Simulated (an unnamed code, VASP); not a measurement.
One calculation of Zr4W, two programs

Contents of INCAR:

```
  ALGO = Normal
  EDIFF = 1E-7
  ENCUT = 520
  GGA = PE
  ISIF = 2
  ISMEAR = 0
  LASPH = T
  LCHARG = F
  LREAL = F
  LWAVE = F
  NBANDS = 39
  NELM = 60
  PREC = Accurate
  SIGMA = 0.1
```

Contents of KPOINTS:

```
k-points
0
Gamma
  4 4 4
```

POSCAR

```
Zr4W
1.0
    4.2294591700      0.0000000000      0.0000000000
    0.0000000000      4.2294591700      0.0000000000
    0.0000000000      0.0000000000      4.4317580500
Zr W
4 1
Direct
    0.5000000000      0.5000000000      0.5139970400
    0.0000000000      0.5000000000      0.4835777400
    0.5000000000      0.5000000000      0.0511998000
    0.5000000000      0.0000000000      0.4835777400
    0.0000000000      0.0000000000      0.9676476800
```

Input for the unnamed code:

```yaml
crystal:
  lattice:
    - [4.22945917, 0.0, 0.0]
    - [0.0, 4.22945917, 0.0]
    - [0.0, 0.0, 4.43175805]
  atoms:
    - { symbol: Zr, position: [0.5, 0.5, 0.51399704] }
    - { symbol: Zr, position: [0.0, 0.5, 0.48357774] }
    - { symbol: Zr, position: [0.5, 0.5, 0.0511998] }
    - { symbol: Zr, position: [0.5, 0.0, 0.48357774] }
    - { symbol: W, position: [0.0, 0.0, 0.96764768] }
basis:
  ecutwfc: 420
kpoints:
  mp_grid: { grid: [4, 4, 4] }
hamiltonian:
  xc: pbe
scf:
  occupations: { method: gaussian, width: 0.1 }
  lower_state_search: "off"
output:
  forces: true
  stress: true
  eigenvalues: true
```

Alike in both runs: task single point; functional PBE; k mesh 4 × 4 × 4; occupations gaussian, width 0.1 eV; no spin polarisation.

```csv
,VASP,unnamed code
version,VASP 6.6.1,unnamed code
potentials or method,"VASP PAW PBE potentials, release 64 (Zr_sv, W_sv)","scalar-relativistic, plane waves, PAW"
plane-wave cutoff (eV),520,420
valence electrons in the cell,62,62
```

VASP gave:

```
gap on the k mesh at the Fermi level (eV) : none
rms of the force components (eV/Å)        : 3.513
```

Problem. What did the unnamed code give for the same quantities?

Solution. gap on the k mesh at the Fermi level (eV): none; rms of the force components (eV/Å): 3.384.

Atom by atom the forces differ by 0.130 eV/Å (rms over components). A gap of «none» marks a metal or a gap that the smearing closes. With one functional, cell and mesh, what is left measures potentials, basis and numerics.

The k mesh is coarse, so the values compare programs but aren't converged. Neither program's run includes spin-orbit coupling.

Time and hardware:

|  | unnamed code | VASP |
| --- | --- | --- |
| wall time | 4.2 s | not given |
| run on | 1 thread | 1 core |
| processor | Arm Neoverse V2 | virtual AMD Turin |
| launch command | `dft run input.yaml --threads 1 --pin off --max-ram 2560MiB --backend cpu --events-out ev --progress --plain --runs-dir out` | `mpirun -np 1 vasp_std > vasp.out` |

Each time is that of a single run on a shared host, so it is rough. A run may also have computed things that aren't shown. The unnamed code was a development build.
